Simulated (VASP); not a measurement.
Input of a VASP 6.6.1 run:

The input INCAR:

```
SYSTEM = In
PREC = Accurate
ENCUT = 600
EDIFF = 1E-6
ISMEAR = 0
SIGMA = 0.1
LREAL = .False.
LASPH = .True.
NELM = 100
ALGO = Normal
ISIF = 3
LWAVE = .False.
LCHARG = .False.
GGA = PE
IBRION = 2
NSW = 100
EDIFFG = -0.01
```

KPOINTS

```
regular mesh
0
Gamma
  14 14 14
  0 0 0
```

Contents of POSCAR:

```
In
1.0
   -3.0018499102      3.0018499102      1.5981866029
    3.0018499102     -3.0018499102      1.5981866029
    3.0018499102      3.0018499102     -1.5981866029
In
2
Direct
    0.0000000000      0.0000000000      0.0000000000
    0.7500000000      0.2500000000      0.5000000000
```

Potentials or basis: VASP PAW PBE potentials, release 64 (In_d).

The run is started by

```bash
$ cat potpaw_PBE.64/In_d/POTCAR > POTCAR
$ mpirun -np 1 vasp_std > vasp.out
```

**Question.** Estimate the relaxed cell.

**Answer.** a = 4.536 Å, b = 4.536 Å, c = 4.536 Å, α = 97.08°, β = 97.08°, γ = 138.88°.

**Question.** Estimate the band gap on the k mesh.

**Answer.** Zero (bands 13 and 14 overlap by 5.74 eV).

**Question.** What does it give for the relaxed volume?

**Answer.** 28.74 Å³/atom.

**Question.** Predict the space group after relaxing (to 0.1 Å).

**Answer.** I4_1/amd (No. 141).

Final structure:
```
In
1.0
    -3.00344    3.00344    1.59318
     3.00344   -3.00344    1.59318
     3.00344    3.00344   -1.59318
In
2
Direct
  0.00000 0.00000 0.00000
  0.75000 0.25000 0.50000
```

Caveat: spin-orbit coupling is left out, which moves the levels of the heavy elements.

Time and hardware: the PBE cell relaxation behind this (2 atoms in its input) took 5.3 min on one MPI rank of AMD EPYC 9R45 (Zen 5). The host was shared with other jobs.
